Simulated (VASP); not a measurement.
# Sn (Immm) in VASP: single point with PBEsol

Aim: the single point of Sn with PBEsol.

Everything below comes from runs of VASP 6.6.1. Logs are shortened: lines on timing, memory, paths and dates and some standing lists are left out, and cuts for length are marked.

## 1. The cell of the first run

It takes space group Immm (No. 71, orthorhombic). Conventional cell: a = 3.453 Å, b = 3.551 Å, c = 4.677 Å, α = 90.00°, β = 90.00°, γ = 90.00°. Sn (site symmetry mmm) has 14 Sn at 3.41 to 4.68 Å within 4.7 Å.

## 2. Single point, PBEsol

The input, INCAR:

```
  ALGO = Normal
  EDIFF = 1E-6
  ENCUT = 500
  GGA = PS
  GGA_COMPAT = False
  ISIF = 2
  ISMEAR = 0
  LASPH = True
  LCHARG = False
  LREAL = False
  LWAVE = False
  NBANDS = 13
  NELM = 120
  PREC = Accurate
  SIGMA = 0.05
```

The input, KPOINTS:

```
k-points
0
Gamma
  3 3 4
```

The input, POSCAR:

```
Sn
1.0
   -1.7265390000      1.7755470000      2.3383420000
    1.7265390000     -1.7755470000      2.3383420000
    1.7265390000      1.7755470000     -2.3383420000
Sn
1
Direct
    0.0000000000      0.0000000000      0.0000000000
```

Potentials or basis: VASP PAW PBE potentials, release 64 (Sn_d).

On the command line:

```sh
$ cat potpaw_PBE.64/Sn_d/POTCAR > POTCAR
$ mpirun -np 1 vasp_std > vasp.out
```

OUTCAR:

```text
EDIFF = 1E-6
   ENCUT = 500
   GGA = PS
   ISIF = 2
   ISMEAR = 0
   LASPH = True
   LREAL = False
   NELM = 120
   PREC = Accurate

 ion  position               nearest neighbor table
   1  0.000  0.000  0.000-

  LATTYP: Found a body centered orthorhombic cell.
 ALAT       =     3.4530780000
 B/A-ratio  =     1.0283851103
 C/A-ratio  =     1.3543522620

  Lattice vectors:

 A1 = (  -1.7265390000,   1.7755470000,   2.3383420000)
 A2 = (   1.7265390000,  -1.7755470000,   2.3383420000)
 A3 = (   1.7265390000,   1.7755470000,  -2.3383420000)

Analysis of symmetry for initial positions (statically):
=====================================================================
 Subroutine PRICEL returns:
 Original cell was already a primitive cell.

 Routine SETGRP: Setting up the symmetry group for a
 body centered orthorhombic supercell.

 Subroutine GETGRP returns: Found  8 space group operations
 (whereof  8 operations were pure point group operations)
 out of a pool of  8 trial point group operations.

The static configuration has the point symmetry D_2h.

Analysis of symmetry for dynamics (positions and initial velocities):
=====================================================================
 Subroutine PRICEL returns:
 Original cell was already a primitive cell.

 Routine SETGRP: Setting up the symmetry group for a
 body centered orthorhombic supercell.

 Subroutine GETGRP returns: Found  8 space group operations
 (whereof  8 operations were pure point group operations)
 out of a pool of  8 trial point group operations.

The dynamic configuration has the point symmetry D_2h.

 Subroutine INISYM returns: Found  8 space group operations
 (whereof  8 operations are pure point group operations),
 and found     1 'primitive' translations

----------------------------------------------------------------------------------------

                                     Primitive cell

  volume of cell :      28.6732

  direct lattice vectors                    reciprocal lattice vectors
    -1.726539000  1.775547000  2.338342000     0.000000000  0.281603359  0.213826720
     1.726539000 -1.775547000  2.338342000     0.289596702  0.000000000  0.213826720
     1.726539000  1.775547000 -2.338342000     0.289596702  0.281603359  0.000000000

  length of vectors
     3.406075069  3.406075069  3.406075069     0.353584952  0.359983494  0.403938983

  position of ions in fractional coordinates (direct lattice)
     0.000000000  0.000000000  0.000000000

  ion indices of the primitive-cell ions
   primitive index   ion index
                 1           1

----------------------------------------------------------------------------------------

 KPOINTS: k-points

Automatic generation of k-mesh.
 Grid dimensions read from file:
 generate k-points for:    3    3    4

 Generating k-lattice:

  Cartesian coordinates                     Fractional coordinates (reciprocal lattice)
     0.000000000  0.093867786  0.071275573     0.333333333 -0.000000000  0.000000000
     0.096532234  0.000000000  0.071275573     0.000000000  0.333333333  0.000000000
     0.072399175  0.070400840  0.000000000    -0.000000000  0.000000000  0.250000000

  Length of vectors
     0.117861651  0.119994498  0.100984746

  Shift w.r.t. Gamma in fractional coordinates (k-lattice)
     0.000000000  0.000000000  0.000000000

 -----------------------------------------------------------------------------
|                                                                             |
|           W    W    AA    RRRRR   N    N  II  N    N   GGGG   !!!           |
|           W    W   A  A   R    R  NN   N  II  NN   N  G    G  !!!           |
|           W    W  A    A  R    R  N N  N  II  N N  N  G       !!!           |
|           W WW W  AAAAAA  RRRRR   N  N N  II  N  N N  G  GGG   !            |
|           WW  WW  A    A  R   R   N   NN  II  N   NN  G    G                |
|           W    W  A    A  R    R  N    N  II  N    N   GGGG   !!!           |
|                                                                             |
|     Your reciprocal lattice and k-lattice belong to different lattice       |
|     classes:                                                                |
|                                                                             |
|        The reciprocal lattice is face-centered orthorhombic,                |
|        whereas your k-lattice is triclinic.                                 |
|                                                                             |
|     Results are often still useful ...                                      |
|                                                                             |
 -----------------------------------------------------------------------------

 WARNING: IBZKPT: internal override: KBLOWUP is changed to .FALSE.
      ... skipping the blow-up phase ...

 Subroutine IBZKPT returns following result:
 ===========================================

 Found     19 irreducible k-points:

 Following reciprocal coordinates:
            Coordinates               Weight
  0.000000  0.000000  0.000000      1.000000
  0.333333 -0.000000  0.000000      2.000000
 -0.000000  0.333333  0.000000      2.000000
  0.333333  0.333333  0.000000      2.000000
 -0.333333  0.333333  0.000000      2.000000
 -0.000000  0.000000  0.250000      2.000000
[... 11 lines left out ...]
  0.333333  0.333333  0.500000      2.000000
 -0.333333  0.333333  0.500000      2.000000
   k-points           NKPTS =     19   k-points in BZ     NKDIM =     19   number of bands    NBANDS=     13
   number of dos      NEDOS =    301   number of ions     NIONS =      1
   total plane-waves  NPLWV =  21952
   dimension x,y,z NGX =    28 NGY =   28 NGZ =   28
   dimension x,y,z NGXF=    56 NGYF=   56 NGZF=   56
   ions per type =               1
   NGX,Y,Z   is equivalent  to a cutoff of  13.67, 13.67, 13.67 a.u.
   NGXF,Y,Z  is equivalent  to a cutoff of  27.33, 27.33, 27.33 a.u.
 SYSTEM =  unknown system
   PREC   = accura    normal or accurate (medium, high low for compatibility)
   ISTART =      0    job   : 0-new  1-cont  2-samecut
   ICHARG =      2    charge: 1-file 2-atom 10-const
   ISPIN  =      1    spin polarized calculation?
   LNONCOLLINEAR =      F non collinear calculations
   LSORBIT =      F    spin-orbit coupling
   LASPH  =      T    aspherical Exc in radial PAW
   ENCUT  =  500.0 eV  36.75 Ry    6.06 a.u.   6.21  6.21  6.21*2*pi/ulx,y,z
   NELM   =    120;   NELMIN=  2; NELMDL= -5     # of ELM steps
   EDIFF  = 0.1E-05   stopping-criterion for ELM
   LREAL  =      F    real-space projection
   EDIFFG = 0.1E-04   stopping-criterion for IOM
   NSW    =      0    number of steps for IOM
   IBRION =     -1    ionic relax: 0-MD 1-quasi-New 2-CG
   NFREE  =      0    steps in history (QN), initial steepest desc. (CG)
   ISIF   =      2    stress and relaxation
   ISYM   =      2    0-nonsym 1-usesym 2-fastsym
   POTIM  = 0.5000    time-step for ionic-motion
   TEBEG  =    0.0;   TEEND  =   0.0 temperature during run
   PSTRESS=    0.0 pullay stress
   NELECT =      14.0000    total number of electrons
   NUPDOWN=      -1.0000    fix difference up-down
   EMIN   =  10.00;   EMAX   =-10.00  energy-range for DOS
   EFERMI =   0.00;   METHOD = LEGACY
   ISMEAR =     0;   SIGMA  =   0.05  broadening in eV -4-tet -1-fermi 0-gaus
   EFERMI_NEDOS =   21; number of points for ismear=-14 and -15
   IALGO  =     38    algorithm
   IMIX   =      4    mixing-type and parameters
     AMIX     =   0.40;   BMIX     =  1.00
     AMIX_MAG =   1.60;   BMIX_MAG =  1.00
  volume/ion in A,a.u.               =      28.67       193.50
  Fermi-wavevector in a.u.,A,eV,Ry     =   1.289116  2.436076 22.610433  1.661820
  Thomas-Fermi vector in A             =   2.421028
   LORBIT       =      0    0 simple, 1 ext, 2 COOP (PROOUT), +10 PAW based schemes
   GGA     = PS    functional components
   LHFCALC =     F    Hartree Fock is set to
   AEXX    =    0.0000 exact exchange contribution
   IVDW    =     0    specifies the selected vdW correction
   LEPSILON=     F    determine dielectric tensor
   LRPA    =     F    only Hartree local field effects (RPA)
 non-spin polarized calculation
 Gauss-broadening in eV      SIGMA  =   0.05
  energy-cutoff  :      500.00
  volume of cell :       28.67
 maximum number of plane-waves:       737
 NGX is ok and might be reduce to    28

 number of electron      13.9999998 magnetization

 Free energy of the ion-electron system (eV)
  ---------------------------------------------------
  ext. energy  EPLUGINS =         0.00000000
  ---------------------------------------------------
  free energy    TOTEN  =        -4.14775198 eV

  energy without entropy =       -4.14596866  energy(sigma->0) =       -4.14686032

 E-fermi :   7.2617     XC(G=0): -10.2609

 val. band max:        6.8194569216   @ k =  -0.3333   0.3333   0.2500
 cond. band min:       7.2637454468   @ k =  -0.0000   0.3333   0.2500
 fundamental gap:      0.4442885252
 Fermi energy:         7.2616513586

 k-point     1 :       0.0000    0.0000    0.0000
  band No.  band energies     occupation
      1     -14.1304      2.00000
      2     -14.1296      2.00000
      3     -14.1270      2.00000
      4     -14.0946      2.00000
      5     -14.0295      2.00000
      6      -3.4346      2.00000
      7      14.3498      0.00000
      8      14.5137      0.00000
      9      14.8792      0.00000
     10      17.9701      0.00000
     11      18.4875      0.00000
     12      18.9677      0.00000
     13      19.1541      0.00000

 k-point     2 :       0.3333   -0.0000    0.0000
  band No.  band energies     occupation
      1     -14.1349      2.00000
      2     -14.1313      2.00000
      3     -14.1002      2.00000
      4     -14.0245      2.00000
      5     -14.0128      2.00000
      6      -1.3177      2.00000
      7       5.8406      2.00000
      8      12.9814      0.00000
      9      13.5259      0.00000
     10      16.8133      0.00000
     11      18.1213      0.00000
     12      18.1270      0.00000
     13      19.5360      0.00000

 k-point     3 :      -0.0000    0.3333    0.0000
  band No.  band energies     occupation
      1     -14.1358      2.00000
      2     -14.1283      2.00000
      3     -14.0877      2.00000
      4     -14.0228      2.00000
      5     -14.0207      2.00000
      6      -1.2204      2.00000
      7       6.0833      2.00000
      8      12.5421      0.00000
      9      13.2874      0.00000
     10      16.5225      0.00000
     11      17.6288      0.00000
     12      18.0157      0.00000
     13      19.6403      0.00000

 k-point     4 :       0.3333    0.3333    0.0000
  band No.  band energies     occupation
      1     -14.1518      2.00000
      2     -14.0708      2.00000
      3     -14.0647      2.00000
      4     -14.0340      2.00000
      5     -14.0105      2.00000
      6       1.7947      2.00000
      7       5.2731      2.00000
      8       5.4177      2.00000
      9      11.0418      0.00000
     10      14.3165      0.00000
     11      21.4204      0.00000
     12      21.9645      0.00000
     13      22.9276      0.00000

 k-point     5 :      -0.3333    0.3333    0.0000
  band No.  band energies     occupation
      1     -14.1806      2.00000
      2     -14.1380      2.00000
      3     -14.0402      2.00000
      4     -14.0061      2.00000
      5     -14.0043      2.00000
      6      -0.6423      2.00000
      7       7.6266      0.00000
      8      10.2031      0.00000
      9      10.5141      0.00000
     10      13.6699      0.00000
     11      13.8208      0.00000
     12      24.6812      0.00000
     13      25.9668      0.00000
[... 177 lines left out ...]
 k-point    17 :      -0.0000    0.3333    0.5000
  band No.  band energies     occupation
      1     -14.1413      2.00000
      2     -14.1124      2.00000
      3     -14.0823      2.00000
      4     -14.0285      2.00000
      5     -13.9935      2.00000
      6       0.4948      2.00000
      7       4.0233      2.00000
      8       9.7953      0.00000
      9      11.7839      0.00000
     10      15.0056      0.00000
     11      19.5559      0.00000
     12      20.8525      0.00000
     13      22.0645      0.00000

 k-point    18 :       0.3333    0.3333    0.5000
  band No.  band energies     occupation
      1     -14.1497      2.00000
      2     -14.1030      2.00000
      3     -14.0715      2.00000
      4     -14.0163      2.00000
      5     -14.0053      2.00000
      6       0.3188      2.00000
      7       6.4667      2.00000
      8       7.5717      0.00000
      9      10.6646      0.00000
     10      15.8297      0.00000
     11      16.8126      0.00000
     12      19.2672      0.00000
     13      25.5385      0.00000

 k-point    19 :      -0.3333    0.3333    0.5000
  band No.  band energies     occupation
      1     -14.1632      2.00000
      2     -14.1115      2.00000
      3     -14.0397      2.00000
      4     -14.0281      2.00000
      5     -13.9653      2.00000
      6       2.8642      2.00000
      7       5.0580      2.00000
      8       6.6781      2.00000
      9       7.5329      0.00000
     10      15.1749      0.00000
     11      16.2134      0.00000
     12      22.1638      0.00000
     13      22.7372      0.00000

------------------------ aborting loop because EDIFF is reached ----------------------------------------

  FORCE on cell =-STRESS in cart. coord.  units (eV):
  Direction    XX          YY          ZZ          XY          YZ          ZX
  --------------------------------------------------------------------------------------
  -------------------------------------------------------------------------------------
  Total       -2.0790521     -1.3417642      0.7641853      0.0000000      0.0000000      0.0000000
  in kB     -116.1714407    -74.9739170     42.7004729      0.0000000      0.0000000      0.0000000
  external PRESSURE =     -49.4816283 kB  Pullay stress =       0.0000000 kB

 VOLUME and BASIS-vectors are now :
 -----------------------------------------------------------------------------
  energy-cutoff  :      500.00
  volume of cell :       28.67
      direct lattice vectors                 reciprocal lattice vectors
    -1.726539000  1.775547000  2.338342000     0.000000000  0.281603359  0.213826720
     1.726539000 -1.775547000  2.338342000     0.289596702  0.000000000  0.213826720
     1.726539000  1.775547000 -2.338342000     0.289596702  0.281603359  0.000000000

 POSITION                                       TOTAL-FORCE (eV/Angst)
 -----------------------------------------------------------------------------------
      0.00000      0.00000      0.00000         0.000000      0.000000      0.000000
 -----------------------------------------------------------------------------------
    total drift:                               -0.000000     -0.000000     -0.000000

  FREE ENERGIE OF THE ION-ELECTRON SYSTEM (eV)
  ---------------------------------------------------
  free  energy   TOTEN  =        -4.1477519794 eV

  energy  without entropy=       -4.1459686590  energy(sigma->0) =       -4.14686032
```

It took 8 s on 1 thread of Intel Xeon (Emerald Rapids), shared host; peak memory 0.15 GiB.

What came out:

```yaml
Free_energy: -4.1478 eV
Pressure: -4.9 GPa
Band_gap_on_the_k_mesh: zero (bands 7 and 8 overlap by 8.93 eV)
```

Stress tensor (GPa, compression positive):
```
-11.62   0.00   0.00
  0.00  -7.50   0.00
  0.00   0.00   4.27
```

Caveat: the k points lie up to 0.66 Å⁻¹ apart, too coarse for converged energies and pressures of a metal; the PAW data sets were made with another functional, which shifts forces and pressure a little; spin-orbit coupling is left out, which moves the levels of the heavy elements.

The gap in the log of VASP goes by the Fermi energy; the results here count the filled bands.